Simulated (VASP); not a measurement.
Li3Ga4H16 (a cell with a defect): single point with PBE

System: Li3Ga4H16 (a cell with a defect).

```xyz
23
Lattice="-6.4247 0.0000 0.0000 0.0000 -6.9289 0.0000 0.0000 0.0000 6.0897" Properties=species:S:1:pos:R:3 pbc="T T T"
Li   -0.2719   -4.3366    4.4891
Li   -3.7061   -0.0934    4.6254
Li   -3.4722   -6.6840    1.5082
Ga    0.0038   -1.3154    4.2879
Ga   -0.1332   -5.7777    1.6357
Ga   -3.0057   -4.6723    4.7668
Ga   -3.1911   -2.0660    1.4429
H     0.1187   -2.8313    4.4517
H    -0.5291   -5.3109    3.1610
H    -0.8727   -2.0749    6.4340
H    -0.3910   -4.2399    0.8892
H    -4.3682   -4.0910    5.1544
H    -4.0199   -3.3089    1.5786
H    -0.5650   -1.7985    1.2774
H    -1.8310   -3.4257    4.6640
H    -3.1684   -5.4862    3.3339
H    -3.1296   -1.2722    2.7987
H    -2.9633   -5.7921    5.8858
H    -2.9933   -1.3317    0.0643
H    -1.5052   -1.1652    4.4523
H    -1.3028   -6.7883    1.9624
H    -5.2466   -6.4642    1.3105
H    -5.5358   -0.4200    4.7294
```

```
Program             : VASP 6.6.1
Task                : single point
Functional          : PBE
Potentials or basis : VASP PAW PBE potentials, release 64 (Li_sv, Ga_d, H)
Cutoff              : 520 eV
k mesh              : 2 × 2 × 2
Occupations         : fermi-dirac, width 0.05 eV
Spin                : no spin polarisation
```

```
Largest force          : 5.044 eV/Å
Band gap on the k mesh : zero (an odd number of electrons rules out a gap without spin polarisation)
```

Forces in eV/Å, atoms in the order of the input:
```
Li   0.265 -0.473  0.433
Li   0.222 -0.469 -0.202
Li   0.464  1.175  0.180
Ga  -3.330 -3.160 -1.668
Ga  -1.523  1.950  0.384
Ga   0.504  1.367 -0.724
Ga   0.217 -0.908  0.101
H    0.814  0.270 -0.082
H    0.769 -0.018  0.038
H    1.182  0.909  2.725
H    0.207 -1.410  0.056
H   -0.721  0.427 -0.098
H   -0.201 -0.839 -0.042
H   -1.125 -0.947 -2.611
H   -1.012 -1.217  0.232
H   -0.025 -0.184  0.368
H   -0.082  0.524 -0.012
H    0.386 -0.520  0.167
H   -0.224  0.350  0.180
H   -0.697  0.578 -0.101
H   -0.345 -0.284 -0.809
H    0.808 -0.426 -0.143
H    3.446  3.305  1.627
```

Levels at points of the mesh, in eV from the Fermi level:
| k point | band 36 | band 37 | band 38 | band 39 | band 40 | band 41 |
| --- | --- | --- | --- | --- | --- | --- |
| (0.00, 0.00, 0.00) | -3.45 | -3.20 | -2.56 | 0.05 | 0.49 | 1.07 |
| (0.50, 0.00, 0.00) | -3.39 | -3.12 | -2.61 | -0.38 | 0.93 | 1.74 |
| (0.00, 0.50, 0.00) | -3.51 | -3.15 | -2.69 | -0.02 | 0.39 | 1.55 |
| (0.50, 0.50, 0.00) | -3.32 | -2.94 | -2.70 | -0.38 | 0.91 | 1.89 |
| (0.00, 0.00, 0.50) | -3.39 | -3.22 | -2.68 | 0.01 | 1.44 | 1.81 |
| (0.50, 0.00, 0.50) | -3.46 | -3.14 | -2.23 | 0.52 | 1.26 | 2.42 |
| (0.00, 0.50, 0.50) | -3.45 | -3.09 | -2.61 | -0.04 | 1.37 | 1.98 |
| (0.50, 0.50, 0.50) | -3.11 | -3.01 | -2.33 | 0.78 | 1.27 | 1.67 |

Run time: 110 s on 1 thread of AMD EPYC 9R45 96-Core Processor (Zen 5) (shared host), peak memory 0.34 GiB.

Caveat: the k points lie up to 0.52 Å⁻¹ apart, too coarse for converged energies and pressures of a metal; the atoms stand as in a frame of molecular dynamics; an odd number of electrons without spin polarisation forces a metal; a magnetic or distorted state may lie lower.
